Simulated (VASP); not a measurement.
A run of VASP 6.6.1 is set up as follows.

File INCAR:

```
  ALGO = Normal
  EDIFF = 1E-6
  EDIFFG = -0.02
  ENCUT = 520
  GGA = PE
  IBRION = 2
  ISIF = 2
  ISMEAR = 1
  LASPH = T
  LCHARG = F
  LREAL = Auto
  LUSENCCL = F
  LWAVE = F
  NELM = 100
  NSW = 90
  PREC = Accurate
  SIGMA = 0.1
```

File KPOINTS:

```
k-points
0
Gamma
  2 2 2
```

The input POSCAR:

```
Al16Ru15
1.0
    0.0000000000      6.0068828200      6.0068828200
    6.0068828200      0.0000000000      6.0068828200
    6.0068828200      6.0068828200      0.0000000000
Al Ru
16 15
Direct
    0.0013917100      0.0014604600      0.0006760200
    0.2500000000      0.2500000000      0.2500000000
    0.0013930300      0.0014550400      0.4964343600
    0.2500000000      0.2500000000      0.7500000000
    0.0014669500      0.4970579400      0.0007781800
    0.2494302500      0.7531506200      0.2487263200
    0.0000000000      0.5000000000      0.5000000000
    0.2535579900      0.7493129400      0.7485860300
    0.4970800200      0.0014843100      0.0007459900
    0.7532063200      0.2494384900      0.2486860300
    0.5000000000      0.0000000000      0.5000000000
    0.7493007800      0.2535186400      0.7485992500
    0.5013050400      0.5013385100     -0.0032102300
    0.7492452300      0.7492932400      0.2529284900
    0.5012676200      0.5012921800      0.5005461700
    0.7492347400      0.7492799200      0.7485314200
    0.1253414500      0.1252729000      0.1246610200
    0.3750000000      0.3750000000      0.3750000000
    0.3753670400      0.3753979100      0.8746215600
    0.1244932700      0.6262006700      0.1238177500
    0.3753261800      0.8753696200      0.3746680900
    0.1244648700      0.6262208000      0.6255295300
    0.3753400900      0.8753903300      0.8746591600
    0.6261391900      0.1245410300      0.1238576600
    0.8753307600      0.3753842500      0.3746655300
    0.6261658900      0.1245191200      0.6254833900
    0.8753325000      0.3753870700      0.8746739900
    0.6262195400      0.6262377800      0.1237774300
    0.8753777600      0.8753803000      0.3746258100
    0.6253359800      0.6252478800      0.6246740000
    0.8753313000      0.8753478300      0.8746561000
```

Potentials or basis: VASP PAW PBE potentials, release 64 (Al, Ru_pv).

Run with:

```sh
$ cat potpaw_PBE.64/Al/POTCAR potpaw_PBE.64/Ru_pv/POTCAR > POTCAR
$ mpirun -np 1 vasp_std > vasp.out
```

Q: What does it give for the band gap on the k mesh?

A: Zero (bands 129 and 130 overlap by 0.52 eV).

Q: Predict the energy gained by relaxing.

A: 1.7 meV/atom.

Forces on the atoms (eV/Å):
```
Al   0.000  0.000  0.006
Al  -0.005 -0.005 -0.008
Al   0.000  0.001  0.006
Al   0.005  0.006 -0.008
Al   0.000  0.000  0.004
Al  -0.001  0.001 -0.003
Al   0.006 -0.006 -0.008
Al   0.000  0.000  0.006
Al   0.000 -0.001  0.003
Al   0.001 -0.001 -0.003
Al  -0.005  0.005 -0.008
Al   0.000  0.000  0.006
Al   0.001  0.001 -0.003
Al   0.000  0.000  0.004
Al  -0.001 -0.001 -0.003
Al   0.000  0.000  0.004
Ru   0.000  0.000 -0.002
Ru   0.000  0.000 -0.004
Ru   0.000  0.000  0.004
Ru   0.000  0.003  0.001
Ru  -0.003  0.000  0.000
Ru  -0.003  0.000  0.001
Ru   0.000  0.003  0.000
Ru   0.002  0.000  0.000
Ru   0.000 -0.003  0.000
Ru   0.000 -0.002  0.001
Ru   0.002  0.000  0.000
Ru   0.000  0.000 -0.001
Ru   0.000  0.000  0.004
Ru   0.001  0.000 -0.002
Ru   0.000  0.001  0.005
```

Caveat: the k points lie up to 0.45 Å⁻¹ apart, too coarse for converged energies and pressures of a metal.

The PBE relaxation behind this (31 atoms in its input) took 19 min (wall time) on one NVIDIA H100 GPU, with one MPI rank of AMD EPYC 7R13 (Zen 3). The host and GPU were shared with other jobs, which can slow a run.
